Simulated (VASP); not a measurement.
Write the native input for VASP 6.6.1 that does the following.

| Property | Result |
| --- | --- |
| Task | single point |
| Functional | PBE |
| Potentials or basis | VASP PAW PBE potentials, release 64 (Ir) |
| Cutoff | 500 eV |
| k mesh | 18 × 18 × 18 |
| Occupations | fermi-dirac, width 0.05 eV |
| Spin | no spin polarisation |
| Dipole correction | no |
| Further INCAR settings | ALGO = Normal; EDIFF = 1e-06; NBANDS = 10 |

The structure of Ir lies in POSCAR:

```
Ir
1.0
    0.0000000000      1.9197000000      1.9197000000
    1.9197000000      0.0000000000      1.9197000000
    1.9197000000      1.9197000000      0.0000000000
Ir
1
Direct
    0.0000000000      0.0000000000      0.0000000000
```

These files were run (other wordings do the same):

INCAR

```
PREC = Accurate
ENCUT = 500
EDIFF = 1E-6
ISMEAR = -1
SIGMA = 0.05
LREAL = F
LASPH = T
NELM = 120
ALGO = Normal
ISIF = 2
LWAVE = F
LCHARG = F
GGA = PE
NBANDS = 10
GGA_COMPAT = F
```

KPOINTS

```
regular mesh
0
Gamma
  18 18 18
```

Potentials or basis: VASP PAW PBE potentials, release 64 (Ir).

The run is started by

```sh
$ cat potpaw_PBE.64/Ir/POTCAR > POTCAR
$ mpirun -np 1 vasp_std > vasp.out
```

Results of the run:

* Pressure: 9.6 GPa
* Band gap on the k mesh: zero (an odd number of electrons rules out a gap without spin polarisation)

Caveat: the cell stands under pressure; spin-orbit coupling is left out, which moves the levels of the heavy elements.

It took 19 s on 1 thread of Intel Xeon 8481C, with other jobs on the host, peak memory 0.15 GiB.
